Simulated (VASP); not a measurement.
Runs of VASP 6.6.1 on Rb2Ge. The structure is that of space group F-43m (No. 216), or close to it. The cells are those of the table. The cell was generated, and may not be a known phase.

| task | cell | k mesh | gap on the mesh (eV) | pressure (GPa) | relaxed volume (Å³/atom) |
| --- | --- | --- | --- | --- | --- |
| relaxation of cell and atoms | relaxed from a = 5.266 Å, angles 60.0°, 3 atoms | 5 × 5 × 5 | none | 0.1 | 49.38 |
| relaxation of cell and atoms | relaxed from a = 5.157 Å, angles 60.0°, 3 atoms | 5 × 5 × 5 | none | -0.1 | (b) |
| single point | a = 5.901 Å, angles 60.0°, 3 atoms | 4 × 4 × 4 | none | (a) | - |
| single point | a = 5.910 Å, angles 60.0°, 3 atoms | 5 × 5 × 5 | none | 0.2 | - |
| single point | a = 5.835 Å, angles 60.0°, 3 atoms | 5 × 5 × 5 | none | 0.6 | - |

Alike in all rows: level PBE; potentials or basis VASP PAW PBE potentials, release 64 (Rb_sv, Ge_d); no spin polarisation; cutoff (eV) 500; smearing gaussian 0.2 eV.

Question: Estimate the missing entries.

Answer: (a) 0.3; (b) 51.12.

Caveats: the volume moved by over 15 % at a fixed basis, so the end points are rough (at least some runs).

A k mesh can miss the band edges, and the runs leave out spin-orbit coupling on Ge, Rb.

A gap of «none» marks levels without a gap at the run's occupations.

Wall times with 3 atoms in the input: PBE single point (3 runs), 43 to 57 s each; PBE cell relaxation (2 runs), 93 s to 3.6 min each. They ran on one MPI rank of various AMD EPYC and Intel Xeon processors. Launch command: `mpirun -np 1 vasp_std > vasp.out`. The times give a sense of scale, and aren't a controlled comparison. The hosts were shared, so the times are rough.
